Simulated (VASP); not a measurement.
# Rb (Pm-3m) in VASP: further runs

Runs on Rb. Level: PBEsol. Tasks: relaxation of cell and atoms, single point.

All numbers are computed with VASP 6.6.1; they aren't measurements. Logs are shortened: lines on timing, memory, paths and dates and some standing lists are left out, and cuts for length are marked.

### 1 The cell of the first run

It takes space group Pm-3m (No. 221, cubic). Conventional cell: a = 4.590 Å, b = 4.590 Å, c = 4.590 Å, α = 90.00°, β = 90.00°, γ = 90.00°.

This isn't the form of Rb at room conditions, which is bcc.

### 2 Relaxation of cell and atoms, PBEsol

INCAR

```
SYSTEM = Rb
PREC = Accurate
ENCUT = 500
EDIFF = 1E-7
ISMEAR = 0
SIGMA = 0.1
LREAL = .False.
LASPH = .True.
NELM = 120
ALGO = Normal
ISIF = 3
LWAVE = .False.
LCHARG = .False.
GGA = PS
IBRION = 2
NSW = 80
EDIFFG = -0.02
GGA_COMPAT = .False.
NELMIN = 4
```

KPOINTS

```
regular mesh
0
Gamma
  6 6 6
  0 0 0
```

POSCAR

```
Rb
1.0
    4.5900000000      0.0000000000      0.0000000000
    0.0000000000      4.5900000000      0.0000000000
    0.0000000000      0.0000000000      4.5900000000
Rb
1
Direct
    0.0000000000      0.0000000000      0.0000000000
```

Potentials or basis: VASP PAW PBE potentials, release 64 (Rb_sv).

Run with:

```sh
$ cat potpaw_PBE.64/Rb_sv/POTCAR > POTCAR
$ mpirun -np 1 vasp_std > vasp.out
```

OUTCAR:

```text
SYSTEM = Rb
   PREC = Accurate
   ENCUT = 500
   EDIFF = 1E-7
   ISMEAR = 0
   LREAL = .False.
   LASPH = .True.
   NELM = 120
   ISIF = 3
   GGA = PS
   IBRION = 2
   NSW = 80
   EDIFFG = -0.02
   NELMIN = 4

 ion  position               nearest neighbor table
   1  0.000  0.000  0.000-

  LATTYP: Found a simple cubic cell.
 ALAT       =     4.5900000000

  Lattice vectors:

 A1 = (   4.5900000000,   0.0000000000,   0.0000000000)
 A2 = (   0.0000000000,   4.5900000000,   0.0000000000)
 A3 = (   0.0000000000,   0.0000000000,   4.5900000000)

Analysis of symmetry for initial positions (statically):
=====================================================================
 Subroutine PRICEL returns:
 Original cell was already a primitive cell.

 Routine SETGRP: Setting up the symmetry group for a
 simple cubic supercell.

 Subroutine GETGRP returns: Found 48 space group operations
 (whereof 48 operations were pure point group operations)
 out of a pool of 48 trial point group operations.

The static configuration has the point symmetry O_h .

Analysis of symmetry for dynamics (positions and initial velocities):
=====================================================================
 Subroutine PRICEL returns:
 Original cell was already a primitive cell.

 Routine SETGRP: Setting up the symmetry group for a
 simple cubic supercell.

 Subroutine GETGRP returns: Found 48 space group operations
 (whereof 48 operations were pure point group operations)
 out of a pool of 48 trial point group operations.

The dynamic configuration has the point symmetry O_h .

 Subroutine INISYM returns: Found 48 space group operations
 (whereof 48 operations are pure point group operations),
 and found     1 'primitive' translations

----------------------------------------------------------------------------------------

                                     Primitive cell

  volume of cell :      96.7026

  direct lattice vectors                    reciprocal lattice vectors
     4.590000000  0.000000000  0.000000000     0.217864924  0.000000000  0.000000000
     0.000000000  4.590000000  0.000000000     0.000000000  0.217864924  0.000000000
     0.000000000  0.000000000  4.590000000     0.000000000  0.000000000  0.217864924

  length of vectors
     4.590000000  4.590000000  4.590000000     0.217864924  0.217864924  0.217864924

  position of ions in fractional coordinates (direct lattice)
     0.000000000  0.000000000  0.000000000

  ion indices of the primitive-cell ions
   primitive index   ion index
                 1           1

----------------------------------------------------------------------------------------

 KPOINTS: regular mesh

Automatic generation of k-mesh.
 Grid dimensions read from file:
 generate k-points for:    6    6    6

 Generating k-lattice:

  Cartesian coordinates                     Fractional coordinates (reciprocal lattice)
     0.036310821  0.000000000  0.000000000     0.166666667  0.000000000  0.000000000
     0.000000000  0.036310821  0.000000000     0.000000000  0.166666667  0.000000000
     0.000000000  0.000000000  0.036310821     0.000000000  0.000000000  0.166666667

  Length of vectors
     0.036310821  0.036310821  0.036310821

  Shift w.r.t. Gamma in fractional coordinates (k-lattice)
     0.000000000  0.000000000  0.000000000

 Subroutine IBZKPT returns following result:
 ===========================================

 Found     20 irreducible k-points:

 Following reciprocal coordinates:
            Coordinates               Weight
  0.000000  0.000000  0.000000      1.000000
  0.166667  0.000000  0.000000      6.000000
  0.333333  0.000000  0.000000      6.000000
  0.500000  0.000000  0.000000      3.000000
  0.166667  0.166667  0.000000     12.000000
  0.333333  0.166667  0.000000     24.000000
[... 12 lines left out ...]
  0.500000  0.500000  0.333333      6.000000
  0.500000  0.500000  0.500000      1.000000
   k-points           NKPTS =     20   k-points in BZ     NKDIM =     20   number of bands    NBANDS=      8
   number of dos      NEDOS =    301   number of ions     NIONS =      1
   total plane-waves  NPLWV =  46656
   dimension x,y,z NGX =    36 NGY =   36 NGZ =   36
   dimension x,y,z NGXF=    72 NGYF=   72 NGZF=   72
   ions per type =               1
   NGX,Y,Z   is equivalent  to a cutoff of  13.04, 13.04, 13.04 a.u.
   NGXF,Y,Z  is equivalent  to a cutoff of  26.08, 26.08, 26.08 a.u.
 SYSTEM =  Rb
   PREC   = accura    normal or accurate (medium, high low for compatibility)
   ISTART =      0    job   : 0-new  1-cont  2-samecut
   ICHARG =      2    charge: 1-file 2-atom 10-const
   ISPIN  =      1    spin polarized calculation?
   LNONCOLLINEAR =      F non collinear calculations
   LSORBIT =      F    spin-orbit coupling
   LASPH  =      T    aspherical Exc in radial PAW
   ENCUT  =  500.0 eV  36.75 Ry    6.06 a.u.   8.37  8.37  8.37*2*pi/ulx,y,z
   NELM   =    120;   NELMIN=  4; NELMDL= -5     # of ELM steps
   EDIFF  = 0.1E-06   stopping-criterion for ELM
   LREAL  =      F    real-space projection
   EDIFFG = -.2E-01   stopping-criterion for IOM
   NSW    =     80    number of steps for IOM
   IBRION =      2    ionic relax: 0-MD 1-quasi-New 2-CG
   NFREE  =      1    steps in history (QN), initial steepest desc. (CG)
   ISIF   =      3    stress and relaxation
   ISYM   =      2    0-nonsym 1-usesym 2-fastsym
   POTIM  = 0.5000    time-step for ionic-motion
   TEBEG  =    0.0;   TEEND  =   0.0 temperature during run
   PSTRESS=    0.0 pullay stress
   NELECT =       9.0000    total number of electrons
   NUPDOWN=      -1.0000    fix difference up-down
   EMIN   =  10.00;   EMAX   =-10.00  energy-range for DOS
   EFERMI =   0.00;   METHOD = LEGACY
   ISMEAR =     0;   SIGMA  =   0.10  broadening in eV -4-tet -1-fermi 0-gaus
   EFERMI_NEDOS =   21; number of points for ismear=-14 and -15
   IALGO  =     38    algorithm
   IMIX   =      4    mixing-type and parameters
     AMIX     =   0.40;   BMIX     =  1.00
     AMIX_MAG =   1.60;   BMIX_MAG =  1.00
  volume/ion in A,a.u.               =      96.70       652.58
  Fermi-wavevector in a.u.,A,eV,Ry     =   0.741896  1.401980  7.488777  0.550410
  Thomas-Fermi vector in A             =   1.836646
   LORBIT       =      0    0 simple, 1 ext, 2 COOP (PROOUT), +10 PAW based schemes
   GGA     = PS    functional components
   LHFCALC =     F    Hartree Fock is set to
   AEXX    =    0.0000 exact exchange contribution
   IVDW    =     0    specifies the selected vdW correction
   LEPSILON=     F    determine dielectric tensor
   LRPA    =     F    only Hartree local field effects (RPA)
 conjugate gradient relaxation of ions
 non-spin polarized calculation
 Gauss-broadening in eV      SIGMA  =   0.10
  energy-cutoff  :      500.00
  volume of cell :       96.70
 maximum number of plane-waves:      2517
 NGX is ok and might be reduce to    36

--------------------------------------- Ionic step        1  -------------------------------------------

 number of electron       9.0000000 magnetization

 Free energy of the ion-electron system (eV)
  ---------------------------------------------------
  ext. energy  EPLUGINS =         0.00000000
  ---------------------------------------------------
  free energy    TOTEN  =        -0.92144179 eV

  energy without entropy =       -0.91295912  energy(sigma->0) =       -0.91720045

------------------------ aborting loop because EDIFF is reached ----------------------------------------

  FORCE on cell =-STRESS in cart. coord.  units (eV):
  Direction    XX          YY          ZZ          XY          YZ          ZX
  --------------------------------------------------------------------------------------
  -------------------------------------------------------------------------------------
  Total       -0.0511908     -0.0511908     -0.0511908      0.0000000      0.0000000      0.0000000
  in kB       -0.8481341     -0.8481341     -0.8481341      0.0000000      0.0000000      0.0000000
  external PRESSURE =      -0.8481341 kB  Pullay stress =       0.0000000 kB

 VOLUME and BASIS-vectors are now :
 -----------------------------------------------------------------------------
  energy-cutoff  :      500.00
  volume of cell :       96.70
      direct lattice vectors                 reciprocal lattice vectors
     4.590000000  0.000000000  0.000000000     0.217864924  0.000000000  0.000000000
     0.000000000  4.590000000  0.000000000     0.000000000  0.217864924  0.000000000
     0.000000000  0.000000000  4.590000000     0.000000000  0.000000000  0.217864924
[... 36 lines left out ...]
 POSITION                                       TOTAL-FORCE (eV/Angst)
 -----------------------------------------------------------------------------------
      0.00000      0.00000      0.00000        -0.000000      0.000000      0.000000
 -----------------------------------------------------------------------------------
    total drift:                                0.000000      0.000000     -0.000000

  FREE ENERGIE OF THE ION-ELECTRON SYSTEM (eV)
  ---------------------------------------------------
  free  energy   TOTEN  =        -0.9217898273 eV

  energy  without entropy=       -0.9133410166  energy(sigma->0) =       -0.91756542

--------------------------------------- Ionic step        3  -------------------------------------------

 number of electron       9.0000000 magnetization

 Free energy of the ion-electron system (eV)
  ---------------------------------------------------
  ext. energy  EPLUGINS =         0.00000000
  ---------------------------------------------------
  free energy    TOTEN  =        -0.92236372 eV

  energy without entropy =       -0.91400570  energy(sigma->0) =       -0.91818471

 E-fermi :  -0.0502     XC(G=0):  -5.4277

 val. band max:       -0.2343202686   @ k =   0.3333   0.3333   0.0000
 cond. band min:      -0.0333747156   @ k =   0.3333   0.3333   0.1667
 fundamental gap:      0.2009455531
 Fermi energy:        -0.0502159890

 k-point     1 :       0.0000    0.0000    0.0000
  band No.  band energies     occupation
      1     -29.1304      2.00000
      2     -13.1607      2.00000
      3     -13.1607      2.00000
      4     -13.1607      2.00000
      5      -2.0396      2.00000
      6       2.2166      0.00000
      7       2.2166      0.00000
      8       5.7427      0.00000

 k-point     2 :       0.1667    0.0000    0.0000
  band No.  band energies     occupation
      1     -29.1290      2.00000
      2     -13.1959      2.00000
      3     -13.1577      2.00000
      4     -13.1577      2.00000
      5      -1.7897      2.00000
      6       2.0526      0.00000
      7       2.3367      0.00000
      8       4.8909      0.00000
[... 218 lines left out ...]
 POSITION                                       TOTAL-FORCE (eV/Angst)
 -----------------------------------------------------------------------------------
      0.00000      0.00000      0.00000        -0.000000      0.000000      0.000000
 -----------------------------------------------------------------------------------
    total drift:                                0.000000      0.000000     -0.000000

  FREE ENERGIE OF THE ION-ELECTRON SYSTEM (eV)
  ---------------------------------------------------
  free  energy   TOTEN  =        -0.9223637195 eV

  energy  without entropy=       -0.9140056981  energy(sigma->0) =       -0.91818471

 reached required accuracy - stopping structural energy minimisation
```

Wall time 23 s (1 thread of Intel Xeon (Emerald Rapids), shared host); peak memory 0.21 GiB.

What came out:

| Property | Result |
| --- | --- |
| Free energy | -0.9224 eV |
| Relaxed volume | 94.20 Å³/atom |
| Relaxed cell | a = 4.550 Å, b = 4.550 Å, c = 4.550 Å, α = 90.00°, β = 90.00°, γ = 90.00° |
| Space group after relaxing (to 0.1 Å) | Pm-3m (No. 221) |
| Energy gained by relaxing | 0.9 meV/atom |
| Ionic steps | 3 |
| Pressure after relaxing | 0.0 GPa |
| Band gap on the k mesh | zero (an odd number of electrons rules out a gap without spin polarisation) |

Step by step:
| step | energy change (eV) | largest force (eV/Å) | pressure (GPa) | volume (Å³) |
| --- | --- | --- | --- | --- |
| 1 | 0.0000 | 0.0000 | -0.08 | 96.70 |
| 2 | -0.0003 | 0.0000 | -0.07 | 95.99 |
| 3 | -0.0009 | 0.0000 | -0.03 | 94.20 |

Final structure:
```cif
data_structure
_symmetry_space_group_name_H-M 'P 1'
_symmetry_Int_Tables_number 1
_cell_length_a 4.5501
_cell_length_b 4.5501
_cell_length_c 4.5501
_cell_angle_alpha 90.000
_cell_angle_beta 90.000
_cell_angle_gamma 90.000
_cell_volume 94.20
loop_
_atom_site_label
_atom_site_type_symbol
_atom_site_fract_x
_atom_site_fract_y
_atom_site_fract_z
_atom_site_occupancy
Rb1 Rb 0.00000 0.00000 0.00000 1
```

Caveat: the PAW data sets were made with another functional, which shifts forces and pressure a little.

### 3 Single point, PBEsol

This run uses another cell than the first one, of 19.22 Å³/atom.

INCAR

```
SYSTEM = Rb
ALGO     = Normal         ! electronic algorithm
EDIFF    = 1E-6           ! SCF threshold, eV
ENCUT    = 500            ! plane-wave cutoff, eV
GGA      = PS             ! functional
GGA_COMPAT= .False.      
ISIF     = 2              ! what is computed and relaxed
ISMEAR   = 0              ! smearing method
LASPH    = .True.         ! aspherical terms in the spheres
LCHARG   = .False.        ! write CHGCAR
LREAL    = .False.        ! projectors in reciprocal space
LWAVE    = .False.        ! write WAVECAR
NBANDS   = 10             ! bands
NELM     = 120            ! most SCF steps
PREC     = Accurate       ! precision mode
SIGMA    = 0.1            ! smearing width, eV
```

KPOINTS

```
k-points
0
Gamma
  6 6 6
  0 0 0
```

POSCAR

```
Rb
1.0
    2.6785277726      0.0000000000      0.0000000000
    0.0000000000      2.6785277726      0.0000000000
    0.0000000000      0.0000000000      2.6785277726
Rb
1
Direct
    0.0000000000      0.0000000000      0.0000000000
```

Potentials or basis: VASP PAW PBE potentials, release 64 (Rb_sv).

Run with:

```sh
$ cat potpaw_PBE.64/Rb_sv/POTCAR > POTCAR
$ mpirun -np 1 vasp_std > vasp.out
```

It used 4.3 s of CPU time on 1 thread of Intel(R) Xeon(R) Processor (Emerald Rapids), with other jobs on the host.

It converged, with:

- Free energy: 1.9440 eV
- Pressure: 47.0 GPa
- Band gap on the k mesh: zero (an odd number of electrons rules out a gap without spin polarisation)

Levels at points of the mesh, in eV from the Fermi level:
```csv
k point,band 1,band 2,band 3,band 4,band 5,band 6,band 7,band 8,band 9,band 10
"(0.00, 0.00, 0.00)",-31.15,-11.29,-11.29,-11.29,-1.02,1.00,1.00,14.90,14.90,14.90
"(0.50, 0.00, 0.00)",-29.92,-17.40,-10.51,-10.51,2.87,3.05,5.23,7.26,7.26,13.33
"(0.50, 0.50, 0.00)",-28.74,-16.09,-16.09,-9.81,-3.17,5.22,9.11,9.11,11.26,11.26
"(0.50, 0.50, 0.50)",-27.61,-14.98,-14.98,-14.98,-0.31,-0.31,-0.31,5.70,20.69,20.69
```

Caveat: the k points lie up to 0.39 Å⁻¹ apart, too coarse for converged energies and pressures of a metal; the PAW data sets were made with another functional, which shifts forces and pressure a little.

### 4 Single point, PBEsol

This run uses another cell than the first one, of 92.69 Å³/atom.

INCAR

```
PREC = Accurate
ENCUT = 500
EDIFF = 1E-6
ISMEAR = 0
SIGMA = 0.1
LREAL = False
LASPH = True
NELM = 120
ALGO = Normal
ISIF = 2
LWAVE = False
LCHARG = True
GGA = PS
LELF = True
LVHAR = True
NBANDS = 10
GGA_COMPAT = False
```

KPOINTS

```
Automatic mesh
0
Gamma
  6 6 6
```

POSCAR

```
Rb
1.0
    4.5256781111      0.0000000000      0.0000000000
    0.0000000000      4.5256781111      0.0000000000
    0.0000000000      0.0000000000      4.5256781111
Rb
1
Direct
    0.0000000000      0.0000000000      0.0000000000
```

Run with:

```sh
$ cat potpaw_PBE.64/Rb_sv/POTCAR > POTCAR
$ mpirun -np 1 vasp_std > vasp.out
```

It took 15 s on 1 thread of AMD EPYC (Zen 4), shared host; peak memory 0.17 GiB.

It converged, with:

```
Free energy            : -0.9224 eV
Pressure               : 0.0 GPa
Band gap on the k mesh : zero (an odd number of electrons rules out a gap without spin polarisation)
```

Levels at points of the mesh, in eV from the Fermi level:
```csv
k point,band 1,band 2,band 3,band 4,band 5,band 6,band 7,band 8
"(0.00, 0.00, 0.00)",-29.08,-13.10,-13.10,-13.10,-2.01,2.26,2.26,5.85
"(0.50, 0.00, 0.00)",-29.07,-13.25,-13.09,-13.09,-0.22,0.27,2.86,4.10
"(0.50, 0.50, 0.00)",-29.07,-13.23,-13.23,-13.08,0.73,1.66,2.13,2.13
"(0.50, 0.50, 0.50)",-29.06,-13.21,-13.21,-13.21,1.75,1.75,1.75,3.65
```

Caveat: the PAW data sets were made with another functional, which shifts forces and pressure a little.

### 5 Overview

```csv
task,cell,gap on the mesh (eV),pressure (GPa)
relaxation of cell and atoms,"relaxed from a = 4.590 Å, 1 atom",none,0.0
single point,"a = 2.679 Å, 1 atom",none,47.0
single point,"a = 4.526 Å, 1 atom",none,0.0
```

Alike in all rows: level PBEsol; potentials or basis VASP PAW PBE potentials, release 64 (Rb_sv); no spin polarisation; k mesh 6 × 6 × 6; cutoff (eV) 500; smearing gaussian 0.1 eV.

Caveats: some runs use coarse meshes; the PAW data sets were made with another functional, which shifts forces and pressure a little.

Total energies depend on the potentials used, so only differences within one code and one set of settings carry meaning.

The gap in the log of VASP goes by the Fermi energy; the results here count the filled bands.